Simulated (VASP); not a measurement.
# LiBr (Fm-3m) in VASP: further runs, part 2 of 2

VASP 6.6.1.

## (3) Single point, PBE

This run uses another cell than the first one, of 18.92 Å³/atom, 0.887 times its volume.

Input file INCAR:

```
SYSTEM = LiBr
PREC     = Accurate       ! precision mode
ENCUT    = 750            ! plane-wave cutoff, eV
EDIFF    = 1E-6           ! SCF threshold, eV
ISMEAR   = 0              ! smearing method
SIGMA    = 0.01           ! smearing width, eV
LREAL    = .FALSE.        ! projectors in reciprocal space
LASPH    = .TRUE.         ! aspherical terms in the spheres
NELM     = 120            ! most SCF steps
ALGO     = Normal         ! electronic algorithm
ISIF     = 2              ! what is computed and relaxed
LWAVE    = .FALSE.        ! write WAVECAR
LCHARG   = .FALSE.        ! write CHGCAR
GGA      = PE             ! functional
NBANDS   = 12             ! bands
GGA_COMPAT= .FALSE.
```

Input file KPOINTS:

```
Automatic mesh
0
G
  2 2 2
  0 0 0
```

Input file POSCAR:

```
LiBr
1.0
    0.0000000000      2.6644742200      2.6644742200
    2.6644742200      0.0000000000      2.6644742200
    2.6644742200      2.6644742200      0.0000000000
Li Br
1 1
Direct
    0.0000000000      0.0000000000      0.0000000000
    0.5000000000      0.5000000000      0.5000000000
```

Potentials or basis: VASP PAW PBE potentials, release 64 (Li_sv, Br).

On the command line:

```bash
$ cat potpaw_PBE.64/Li_sv/POTCAR potpaw_PBE.64/Br/POTCAR > POTCAR
$ mpirun -np 1 vasp_std > vasp.out
```

OUTCAR:

```text
SYSTEM = LiBr
   PREC = Accurate
   ENCUT = 750
   EDIFF = 1E-6
   ISMEAR = 0
   LREAL = .FALSE.
   LASPH = .TRUE.
   NELM = 120
   ISIF = 2
   GGA = PE

 ion  position               nearest neighbor table
   1  0.000  0.000  0.000-   2 2.66   2 2.66   2 2.66   2 2.66   2 2.66   2 2.66
   2  0.500  0.500  0.500-   1 2.66   1 2.66   1 2.66   1 2.66   1 2.66   1 2.66

  LATTYP: Found a face centered cubic cell.
 ALAT       =     5.3289484400

  Lattice vectors:

 A1 = (   0.0000000000,   2.6644742200,   2.6644742200)
 A2 = (   2.6644742200,   0.0000000000,   2.6644742200)
 A3 = (   2.6644742200,   2.6644742200,   0.0000000000)

Analysis of symmetry for initial positions (statically):
=====================================================================
 Subroutine PRICEL returns:
 Original cell was already a primitive cell.

 Routine SETGRP: Setting up the symmetry group for a
 face centered cubic supercell.

 Subroutine GETGRP returns: Found 48 space group operations
 (whereof 48 operations were pure point group operations)
 out of a pool of 48 trial point group operations.

The static configuration has the point symmetry O_h .

Analysis of symmetry for dynamics (positions and initial velocities):
[... 154 lines left out ...]
      8      11.7162      0.00000
      9      11.7162      0.00000
     10      13.7223      0.00000
     11      13.7223      0.00000
     12      13.7223      0.00000
[... 16 lines left out ...]
 k-point     3 :       0.5000    0.5000    0.0000
  band No.  band energies     occupation
      1     -43.4720      2.00000
      2     -11.5664      2.00000
      3      -2.1231      2.00000
      4      -0.0825      2.00000
      5      -0.0825      2.00000
      6       7.4884      0.00000
      7       8.1064      0.00000
      8      13.7136      0.00000
      9      14.2189      0.00000
     10      14.2189      0.00000
     11      17.3751      0.00000
     12      19.2465      0.00000

------------------------ aborting loop because EDIFF is reached ----------------------------------------

  FORCE on cell =-STRESS in cart. coord.  units (eV):
  Direction    XX          YY          ZZ          XY          YZ          ZX
  --------------------------------------------------------------------------------------
  -------------------------------------------------------------------------------------
  Total        2.3642827      2.3642827      2.3642827      0.0000000     -0.0000000      0.0000000
  in kB      100.1256687    100.1256687    100.1256687      0.0000000     -0.0000000      0.0000000
  external PRESSURE =     100.1256687 kB  Pullay stress =       0.0000000 kB

 VOLUME and BASIS-vectors are now :
 -----------------------------------------------------------------------------
  energy-cutoff  :      750.00
  volume of cell :       37.83
      direct lattice vectors                 reciprocal lattice vectors
     0.000000000  2.664474220  2.664474220    -0.187654283  0.187654283  0.187654283
     2.664474220  0.000000000  2.664474220     0.187654283 -0.187654283  0.187654283
     2.664474220  2.664474220  0.000000000     0.187654283  0.187654283 -0.187654283

 POSITION                                       TOTAL-FORCE (eV/Angst)
 -----------------------------------------------------------------------------------
      0.00000      0.00000      0.00000         0.000000      0.000000      0.000000
      2.66447      2.66447      2.66447         0.000000     -0.000000     -0.000000
 -----------------------------------------------------------------------------------
    total drift:                                0.000000      0.000000      0.000000

  FREE ENERGIE OF THE ION-ELECTRON SYSTEM (eV)
  ---------------------------------------------------
  free  energy   TOTEN  =        -5.8208099935 eV

  energy  without entropy=       -5.8208099935  energy(sigma->0) =       -5.82080999
```

OSZICAR:

```text
N       E                     dE             d eps       ncg     rms          rms(c)
DAV:   1     0.520141282752E+02    0.52014E+02   -0.49655E+03    72   0.991E+02
DAV:   2    -0.309887438238E+01   -0.55113E+02   -0.52785E+02    96   0.158E+02
DAV:   3    -0.583906840420E+01   -0.27402E+01   -0.27273E+01    88   0.366E+01
DAV:   4    -0.590148401233E+01   -0.62416E-01   -0.62377E-01   108   0.554E+00
DAV:   5    -0.590225385803E+01   -0.76985E-03   -0.76984E-03    80   0.617E-01    0.219E+00
DAV:   6    -0.581598272577E+01    0.86271E-01   -0.12771E-01    84   0.175E+00    0.138E+00
DAV:   7    -0.581532214801E+01    0.66058E-03   -0.87008E-02    96   0.160E+00    0.625E-01
DAV:   8    -0.582076135628E+01   -0.54392E-02   -0.67281E-03    72   0.604E-01    0.804E-02
DAV:   9    -0.582076195850E+01   -0.60221E-06   -0.18087E-04    88   0.897E-02    0.411E-02
DAV:  10    -0.582081015730E+01   -0.48199E-04   -0.91694E-05    84   0.659E-02    0.357E-02
DAV:  11    -0.582080999347E+01    0.16383E-06   -0.92863E-06    80   0.193E-02
   1 F= -.58208100E+01 E0= -.58208100E+01  d E =-.363364E-13
```

Run time: 7.7 s. Hardware: 1 thread of Intel Xeon 8259CL, shared host; peak memory 0.19 GiB.

What came out:

- Free energy: -5.8208 eV
- Pressure: 10.0 GPa
- Band gap on the k mesh: 5.31 eV, direct

Levels at points of the mesh, in eV from the valence-band top:
| k point | band 1 | band 2 | band 3 | band 4 | band 5 | band 6 | band 7 | band 8 | band 9 | band 10 |
| --- | --- | --- | --- | --- | --- | --- | --- | --- | --- | --- |
| (0.00, 0.00, 0.00) | -44.76 | -13.73 | 0.00 | 0.00 | 0.00 | 5.31 | 10.43 | 10.43 | 10.43 | 12.43 |
| (0.50, 0.00, 0.00) | -44.76 | -13.12 | -3.37 | -0.31 | -0.31 | 5.55 | 7.91 | 7.91 | 12.68 | 14.33 |
| (0.50, 0.50, 0.00) | -44.76 | -12.86 | -3.41 | -1.37 | -1.37 | 6.20 | 6.82 | 12.42 | 12.93 | 12.93 |

Caveat: the k points lie up to 1.02 Å⁻¹ apart. A k mesh can miss the band edges.

## (4) Single point, PBE

Input file INCAR:

```
SYSTEM = LiBr
PREC = Accurate ; ENCUT = 750
EDIFF = 1E-6 ; ISMEAR = 0
SIGMA = 0.01 ; LREAL = .False.
LASPH = .True. ; NELM = 120
ALGO = Normal ; ISIF = 2
LWAVE = .False. ; LCHARG = .True.
GGA = PE ; LELF = .True.
LVHAR = .True. ; NBANDS = 12
GGA_COMPAT = .False.
```

Input file KPOINTS:

```
regular mesh
0
Gamma
  2 2 2
  0 0 0
```

Input file POSCAR:

```
LiBr
1.0
    0.0000000000      2.7733468800      2.7733468800
    2.7733468800      0.0000000000      2.7733468800
    2.7733468800      2.7733468800      0.0000000000
Li Br
1 1
Direct
    0.0000000000      0.0000000000      0.0000000000
    0.5000000000      0.5000000000      0.5000000000
```

Potentials or basis: VASP PAW PBE potentials, release 64 (Li_sv, Br).

On the command line:

```bash
$ cat potpaw_PBE.64/Li_sv/POTCAR potpaw_PBE.64/Br/POTCAR > POTCAR
$ mpirun -np 1 vasp_std > vasp.out
```

OUTCAR:

```text
SYSTEM = LiBr
   PREC = Accurate
   ENCUT = 750
   EDIFF = 1E-6
   ISMEAR = 0
   LREAL = .False.
   LASPH = .True.
   NELM = 120
   ISIF = 2
   GGA = PE

 ion  position               nearest neighbor table
   1  0.000  0.000  0.000-
   2  0.500  0.500  0.500-

  LATTYP: Found a face centered cubic cell.
 ALAT       =     5.5466937600

  Lattice vectors:

 A1 = (   0.0000000000,   2.7733468800,   2.7733468800)
 A2 = (   2.7733468800,   0.0000000000,   2.7733468800)
 A3 = (   2.7733468800,   2.7733468800,   0.0000000000)

Analysis of symmetry for initial positions (statically):
=====================================================================
 Subroutine PRICEL returns:
 Original cell was already a primitive cell.

 Routine SETGRP: Setting up the symmetry group for a
 face centered cubic supercell.

 Subroutine GETGRP returns: Found 48 space group operations
 (whereof 48 operations were pure point group operations)
 out of a pool of 48 trial point group operations.

The static configuration has the point symmetry O_h .

[... 147 lines left out ...]
  band No.  band energies     occupation
      1     -44.4895      2.00000
      2     -12.9116      2.00000
      3       0.3884      2.00000
      4       0.3884      2.00000
      5       0.3884      2.00000
      6       5.1371      0.00000
      7      10.7426      0.00000
      8      10.7426      0.00000
      9      10.7426      0.00000
     10      12.3100      0.00000
     11      12.3100      0.00000
     12      12.3100      0.00000
[... 16 lines left out ...]
 k-point     3 :       0.5000    0.5000    0.0000
  band No.  band energies     occupation
      1     -44.4884      2.00000
      2     -12.2729      2.00000
      3      -2.4338      2.00000
      4      -0.7280      2.00000
      5      -0.7280      2.00000
      6       6.4271      0.00000
      7       7.4317      0.00000
      8      11.7765      0.00000
      9      12.5157      0.00000
     10      12.5157      0.00000
     11      15.8723      0.00000
     12      17.6252      0.00000

------------------------ aborting loop because EDIFF is reached ----------------------------------------

  FORCE on cell =-STRESS in cart. coord.  units (eV):
  Direction    XX          YY          ZZ          XY          YZ          ZX
  --------------------------------------------------------------------------------------
  -------------------------------------------------------------------------------------
  Total        1.1665067      1.1665067      1.1665067      0.0000000      0.0000000     -0.0000000
  in kB       43.8081846     43.8081846     43.8081846      0.0000000      0.0000000     -0.0000000
  external PRESSURE =      43.8081846 kB  Pullay stress =       0.0000000 kB

 VOLUME and BASIS-vectors are now :
 -----------------------------------------------------------------------------
  energy-cutoff  :      750.00
  volume of cell :       42.66
      direct lattice vectors                 reciprocal lattice vectors
     0.000000000  2.773346880  2.773346880    -0.180287581  0.180287581  0.180287581
     2.773346880  0.000000000  2.773346880     0.180287581 -0.180287581  0.180287581
     2.773346880  2.773346880  0.000000000     0.180287581  0.180287581 -0.180287581

 POSITION                                       TOTAL-FORCE (eV/Angst)
 -----------------------------------------------------------------------------------
      0.00000      0.00000      0.00000         0.000000      0.000000      0.000000
      2.77335      2.77335      2.77335        -0.000000     -0.000000     -0.000000
 -----------------------------------------------------------------------------------
    total drift:                                0.000000      0.000000      0.000000

  FREE ENERGIE OF THE ION-ELECTRON SYSTEM (eV)
  ---------------------------------------------------
  free  energy   TOTEN  =        -6.0309601291 eV

  energy  without entropy=       -6.0309601291  energy(sigma->0) =       -6.03096013
```

Wall time 12 s (1 thread of Intel Xeon 8259CL, shared host); peak memory 0.2 GiB.

What came out:

* Free energy: -6.0310 eV
* Pressure: 4.4 GPa
* Band gap on the k mesh: 4.75 eV, direct

Caveat: the k points lie up to 0.98 Å⁻¹ apart.

## (5) Single point, PBE

This run uses another cell than the first one, of 18.92 Å³/atom, 0.887 times its volume.

Input file INCAR:

```
ALGO = Normal ; EDIFF = 1E-6
ENCUT = 750 ; GGA = PE
GGA_COMPAT = False ; ISIF = 2
ISMEAR = 0 ; LASPH = True
LCHARG = True ; LELF = True
LREAL = False ; LVHAR = True
LWAVE = False ; NBANDS = 12
NELM = 120 ; PREC = Accurate
SIGMA = 0.01
```

Input file KPOINTS:

```
k-points
0
Gamma
  3 3 3
```

Input file POSCAR:

```
LiBr
1.0
    0.0000000000      2.6644742200      2.6644742200
    2.6644742200      0.0000000000      2.6644742200
    2.6644742200      2.6644742200      0.0000000000
Li Br
1 1
Direct
    0.0000000000      0.0000000000      0.0000000000
    0.5000000000      0.5000000000      0.5000000000
```

On the command line:

```bash
$ cat potpaw_PBE.64/Li_sv/POTCAR potpaw_PBE.64/Br/POTCAR > POTCAR
$ mpirun -np 1 vasp_std > vasp.out
```

Wall time 10 s (1 thread of Intel Xeon 8259CL, shared host); peak memory 0.19 GiB.

Results (log left out):

| Item | Value |
| --- | --- |
| Free energy | -6.5099 eV |
| Pressure | 4.3 GPa |
| Band gap on the k mesh | 5.37 eV, direct |

Levels at points of the mesh, in eV from the valence-band top:
| k point | band 2 | band 3 | band 4 | band 5 | band 6 | band 7 | band 8 | band 9 |
| --- | --- | --- | --- | --- | --- | --- | --- | --- |
| (0.00, 0.00, 0.00) | -13.77 | 0.00 | 0.00 | 0.00 | 5.37 | 10.54 | 10.54 | 10.54 |

Caveat: the k points lie up to 0.68 Å⁻¹ apart. A hybrid or GW would open this gap; PBE tends to underestimate it.

## (6) Single point, PBE

This run uses another cell than the first one, of 18.92 Å³/atom, 0.887 times its volume.

Input file INCAR:

```
SYSTEM = LiBr
ALGO     = Normal         ! electronic algorithm
EDIFF    = 1E-6           ! SCF threshold, eV
ENCUT    = 750            ! plane-wave cutoff, eV
GGA      = PE             ! functional
GGA_COMPAT= .False.      
ISIF     = 2              ! what is computed and relaxed
ISMEAR   = 0              ! smearing method
LASPH    = .True.         ! aspherical terms in the spheres
LCHARG   = .False.        ! write CHGCAR
LREAL    = .False.        ! projectors in reciprocal space
LWAVE    = .False.        ! write WAVECAR
NBANDS   = 12             ! bands
NELM     = 120            ! most SCF steps
PREC     = Accurate       ! precision mode
SIGMA    = 0.01           ! smearing width, eV
```

Input file KPOINTS:

```
k-points
0
Gamma
  3 3 3
  0 0 0
```

POSCAR is that of step 5.

Potentials or basis: VASP PAW PBE potentials, release 64 (Li_sv, Br).

On the command line:

```bash
$ cat potpaw_PBE.64/Li_sv/POTCAR potpaw_PBE.64/Br/POTCAR > POTCAR
$ mpirun -np 1 vasp_std > vasp.out
```

Wall time 9.6 s (1 thread of Intel Xeon 8259CL, shared host); peak memory 0.19 GiB.

Results (log left out):

- Free energy: -6.5099 eV
- Pressure: 4.3 GPa
- Band gap on the k mesh: 5.37 eV, direct

Levels at points of the mesh, in eV from the valence-band top:
| k point | band 3 | band 4 | band 5 | band 6 | band 7 | band 8 |
| --- | --- | --- | --- | --- | --- | --- |
| (0.00, 0.00, 0.00) | 0.00 | 0.00 | 0.00 | 5.37 | 10.54 | 10.54 |

Caveat: the k points lie up to 0.68 Å⁻¹ apart. PBE gaps usually lie below the measured ones, often by a third to a half.

## (7) Overview

```tsv
cell	k mesh	gap on the mesh (eV)	pressure (GPa)
a = 3.922 Å, angles 60.0°, 2 atoms	2 × 2 × 2	4.75	4.4
a = 3.768 Å, angles 60.0°, 2 atoms	2 × 2 × 2	5.31	10.0
a = 3.768 Å, angles 60.0°, 2 atoms	3 × 3 × 3	5.37	4.3
```

Alike in all rows: task single point; level PBE; potentials or basis VASP PAW PBE potentials, release 64 (Li_sv, Br); no spin polarisation; cutoff (eV) 750; smearing gaussian 0.01 eV.

Caveats: all runs use coarse meshes.

Total energies depend on the potentials used, so only differences within one code and one set of settings carry meaning.
